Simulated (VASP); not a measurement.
Set up this calculation in VASP 6.6.1, as the native input.

```
Task                   : single point
Functional             : r2SCAN
Potentials or basis    : VASP PAW PBE potentials, release 64 (Li_sv, Zn)
Cutoff                 : 520 eV
k mesh                 : 6 × 6 × 6
Occupations            : methfessel-paxton, width 0.15 eV
Spin                   : no spin polarisation
Dipole correction      : no
Further INCAR settings : ALGO = Normal; EDIFF = 1e-06; NBANDS = 18
```

Crystal: Li3Zn.

```
Li Zn
1.0
     0.00000    3.17186    3.17186
     3.17186    0.00000    3.17186
     3.17186    3.17186    0.00000
Li Zn
3 1
Direct
  0.25000 0.25000 0.25000
  0.75000 0.75000 0.75000
  0.50000 0.50000 0.50000
  0.00000 0.00000 0.01000
```

The input as run:

POSCAR

```
Li3Zn
1.0
    0.0000000000      3.1718611500      3.1718611500
    3.1718611500      0.0000000000      3.1718611500
    3.1718611500      3.1718611500      0.0000000000
Li Zn
3 1
Direct
    0.2499999992      0.2499999992      0.2499999992
    0.7499999992      0.7499999992      0.7499999992
    0.5000000000      0.5000000000      0.5000000000
    0.0000000000      0.0000000000      0.0100000000
```

INCAR.step1

```
SYSTEM = Li3Zn
  ALGO = Normal
  EDIFF = 1E-4
  ENCUT = 520
  GGA = PE
  ISMEAR = 1
  LASPH = .True.
  LCHARG = .False.
  LREAL = .False.
  LWAVE = .True.
  NBANDS = 18
  NELM = 80
  PREC = Accurate
  SIGMA = 0.15
```

INCAR.step2

```
SYSTEM = Li3Zn
  ALGO = Normal
  EDIFF = 1E-6
  ENCUT = 520
  ISIF = 2
  ISMEAR = 1
  ISTART = 1
  LASPH = .True.
  LCHARG = .False.
  LMIXTAU = .True.
  LREAL = .False.
  LWAVE = .False.
  METAGGA = R2SCAN
  NBANDS = 18
  NELM = 80
  PREC = Accurate
  SIGMA = 0.15
```

KPOINTS

```
k-points
0
Gamma
  6 6 6
  0 0 0
```

Potentials or basis: VASP PAW PBE potentials, release 64 (Li_sv, Zn).

The run is started by

```bash
$ cat potpaw_PBE.64/Li_sv/POTCAR potpaw_PBE.64/Zn/POTCAR > POTCAR
$ cp INCAR.step1 INCAR
$ mpirun -np 1 vasp_std > vasp.out
$ cp INCAR.step2 INCAR
$ mpirun -np 1 vasp_std > vasp.out
```

It gave:

- Largest force: 0.096 eV/Å

Caveat: the PAW data sets were made with another functional, which shifts forces and pressure a little.

It took 2.4 min on 1 thread of Intel(R) Xeon(R) Platinum 8488C (Sapphire Rapids) (shared host), peak memory 0.23 GiB.
